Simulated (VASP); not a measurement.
ZnO:

```
Zn O
1.0
     1.69132   -2.92945    0.00000
     1.69132    2.92945    0.00000
     0.00000    0.00000    5.58455
Zn O
2 2
Direct
  0.33333 0.66667 0.00000
  0.66667 0.33333 0.50000
  0.33333 0.66667 0.38200
  0.66667 0.33333 0.88200
```

- Program: VASP 6.6.1
- Task: relaxation of cell and atoms
- Functional: PBE
- Potentials or basis: VASP PAW PBE potentials, release 64 (Zn, O)
- Cutoff: 600 eV
- k mesh: 6 × 6 × 4
- Occupations: gaussian, width 0.01 eV
- Spin: no spin polarisation

At the start: pressure -11.0 GPa; volume 13.83 Å³/atom.

**Question.** Where does the relaxation end?

**Answer.** Over 7 steps the energy falls by 58.0 meV/atom and the volume is 12.39 Å³/atom (-10.4 %); space group P6_3mc (No. 186, to 0.1 Å) before and after.

The path:
```tsv
step	energy change (eV)	largest force (eV/Å)	pressure (GPa)	volume (Å³)
1	0.0000	0.0916	-10.97	55.34
2	-0.2102	0.1265	4.19	48.09
3	-0.2270	0.1343	0.26	49.48
4	-0.2321	0.0143	0.20	49.47
5	-0.2321	0.0069	0.23	49.47
6	-0.2322	0.0056	-0.09	49.59
7	-0.2322	0.0059	-0.01	49.56
```

Final structure:
```
CELL_PARAMETERS angstrom
1.64190 -2.84386 0.00000
1.64190 2.84386 0.00000
0.00000 0.00000 5.30673
ATOMIC_POSITIONS crystal
Zn 0.33333 0.66667 0.00171
Zn 0.66667 0.33333 0.50171
O 0.33333 0.66667 0.38029
O 0.66667 0.33333 0.88029
```

Time and hardware: the PBE cell relaxation behind this (4 atoms in its input) took 2.9 min of wall time on one MPI rank of Intel Xeon 8481C. Launch command: `mpirun -np 1 vasp_std > vasp.out`. The host was shared, so the time is rough.
